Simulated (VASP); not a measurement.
**MoS2: single point with PBE**

The system is MoS2, a slab with vacuum.

```
S Mo
1.0
     3.16300    0.00000    0.00000
    -1.58150    2.73924    0.00000
     0.00000    0.00000   24.12682
S Mo
4 2
Direct
  0.33333 0.66667 0.31086
  0.33333 0.66667 0.43535
  0.00000 0.00000 0.60583
  0.00000 0.00000 0.73598
  0.66667 0.33333 0.37311
  0.33333 0.66667 0.67091
```

```yaml
Program: VASP 6.6.1
Task: single point
Functional: PBE
Potentials_or_basis: VASP PAW PBE potentials, release 64 (S, Mo_sv)
Cutoff: 400 eV
k_mesh: 10 × 10 × 1
Occupations: fermi-dirac, width 0.05 eV
Spin: no spin polarisation
Dipole_correction: yes
Further_INCAR_settings: ALGO = Normal; EDIFF = 1e-06; NBANDS = 35; NELMDL = -8
```

| Item | Value |
| --- | --- |
| Largest force | 1.380 eV/Å |
| Band gap on the k mesh | 1.46 eV (least direct gap 1.78 eV) |

Forces in eV/Å, atoms in the order of the input:
```
S    0.000  0.000 -1.373
S    0.000  0.000  1.380
S    0.000  0.000  0.012
S    0.000  0.000 -0.009
Mo   0.000  0.000 -0.012
Mo   0.000  0.000  0.001
```

Levels at points of the mesh, in eV from the valence-band top:
| k point | band 23 | band 24 | band 25 | band 26 | band 27 | band 28 | band 29 | band 30 |
| --- | --- | --- | --- | --- | --- | --- | --- | --- |
| (0.00, 0.00, 0.00) | -1.65 | -1.65 | -0.32 | 0.00 | 2.59 | 2.59 | 2.61 | 2.61 |
| (0.50, 0.00, 0.00) | -1.38 | -1.12 | -0.90 | -0.84 | 2.00 | 2.12 | 2.58 | 2.62 |

Wall time 3.7 min on 1 thread of Intel Xeon 8481C, with other jobs on the host, peak memory 0.3 GiB.
